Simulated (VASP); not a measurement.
## Ir: single point with PBE

The system is Ir.

```xyz
2
Lattice="2.7458 0.0000 0.0000 -1.3729 2.3780 0.0000 0.0000 0.0000 4.4531" Properties=species:S:1:pos:R:3 pbc="T T T"
Ir    0.0000    1.5853    1.1133
Ir    1.3729    0.7927    3.3399
```

This isn't the form of Ir at room conditions, which is fcc.

```
Program                : VASP 6.6.1
Task                   : single point
Functional             : PBE
Potentials or basis    : VASP PAW PBE potentials, release 64 (Ir)
Cutoff                 : 500 eV
k mesh                 : 9 × 9 × 4
Occupations            : gaussian, width 0.1 eV
Spin                   : no spin polarisation
Dipole correction      : no
Further INCAR settings : ALGO = Normal; EDIFF = 1e-06; NBANDS = 16
```

* Pressure: 0.5 GPa
* Band gap on the k mesh: zero (bands 9 and 10 overlap by 2.94 eV)

Levels at points of the mesh, in eV from the Fermi level:
| k point | band 7 | band 8 | band 9 | band 10 | band 11 | band 12 |
| --- | --- | --- | --- | --- | --- | --- |
| (0.00, 0.00, 0.00) | -2.97 | -2.20 | -2.20 | -0.66 | 0.35 | 0.35 |
| (0.00, 0.00, 0.50) | -3.72 | -3.72 | -0.37 | -0.37 | -0.37 | -0.37 |

It took 13 s on 1 thread of Intel Xeon 8481C (shared host), peak memory 0.14 GiB.

Caveat: spin-orbit coupling is left out, which moves the levels of the heavy elements.
